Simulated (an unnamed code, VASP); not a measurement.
## Two plane-wave programs on P

File INCAR:

```
SYSTEM = P
  ALGO = Normal
  EDIFF = 1E-6
  ENCUT = 500
  GGA = PE
  GGA_COMPAT = .False.
  ISIF = 2
  ISMEAR = -1
  IVDW = 13
  LASPH = .True.
  LCHARG = .False.
  LREAL = .False.
  LWAVE = .False.
  NBANDS = 18
  NELM = 120
  PREC = Accurate
  SIGMA = 0.05
```

File KPOINTS:

```
k-points
0
Gamma
  8 8 6
  0 0 0
```

POSCAR

```
P
1.0
    1.6586556482     -5.5012310827      0.0000000000
    1.6586556482      5.5012310827      0.0000000000
    0.0000000000      0.0000000000      4.5737267689
P
4
Direct
    0.9041431300      0.0958568700      0.5888151700
    0.0958568700      0.9041431300      0.4111848300
    0.5958568700      0.4041431300      0.0888151700
    0.4041431300      0.5958568700      0.9111848300
```

The input input.yaml:

```yaml
crystal:
  lattice:
    - [1.6586556482, -5.5012310827, 0.0]
    - [1.6586556482, 5.5012310827, 0.0]
    - [0.0, 0.0, 4.5737267689]
  atoms:
    - { symbol: P, position: [0.90414313, 0.09585687, 0.58881517] }
    - { symbol: P, position: [0.09585687, 0.90414313, 0.41118483] }
    - { symbol: P, position: [0.59585687, 0.40414313, 0.08881517] }
    - { symbol: P, position: [0.40414313, 0.59585687, 0.91118483] }
hamiltonian:
  xc: pbe
  pseudopotentials: { kind: paw }
  dispersion: d4
kpoints:
  mp_grid: { grid: [8, 8, 6] }
scf:
  occupations: { method: fermi_dirac, width: 0.05 }
output:
  forces: true
  stress: true
  eigenvalues: true
```

Alike in both runs: task single point; functional PBE; dispersion D4; k mesh 8 × 8 × 6; occupations fermi-dirac, width 0.05 eV; no spin polarisation.

|  | VASP | unnamed code |
| --- | --- | --- |
| version | VASP 6.6.1 | unnamed code |
| potentials or method | VASP PAW PBE potentials, release 64 (P) | unnamed-code PAW |
| plane-wave cutoff (eV) | 500 | 420 |
| valence electrons in the cell | 20 | 20 |

|  | VASP | unnamed code | unnamed code less VASP |
| --- | --- | --- | --- |
| gap on the k mesh at the Fermi level (eV) | 0.15 | 0.13 | -0.016 |
| least direct gap on the mesh (eV) | 0.15 | 0.13 | -0.016 |
| pressure (GPa) | -2.4 | -2.1 | +0.32 |
| traceless stress, the component that is largest in VASP (GPa) | -0.45 | -0.44 | 0.000 |
| rms of the force components (eV/Å) | 0.092 | 0.117 | +0.0243 |

Atom by atom the forces differ by 0.030 eV/Å (rms over components).

Cost of the runs:

|  | VASP | unnamed code |
| --- | --- | --- |
| wall time | not given | 6.7 s |
| run on | 1 core | 2 threads |
| processor | AMD EPYC 9R45 (Zen 5) | AMD EPYC 7R43 (Zen 3) |
| launch command | `mpirun -np 1 vasp_std > vasp.out` | `dft run input.yaml --threads 2 --pin off --max-ram 5120MiB --backend cpu --events-out ev --progress --plain --runs-dir out` |

Each run was timed once on a host shared with other jobs, which can slow it. A time includes anything else that the run computed. The unnamed code was a development build.
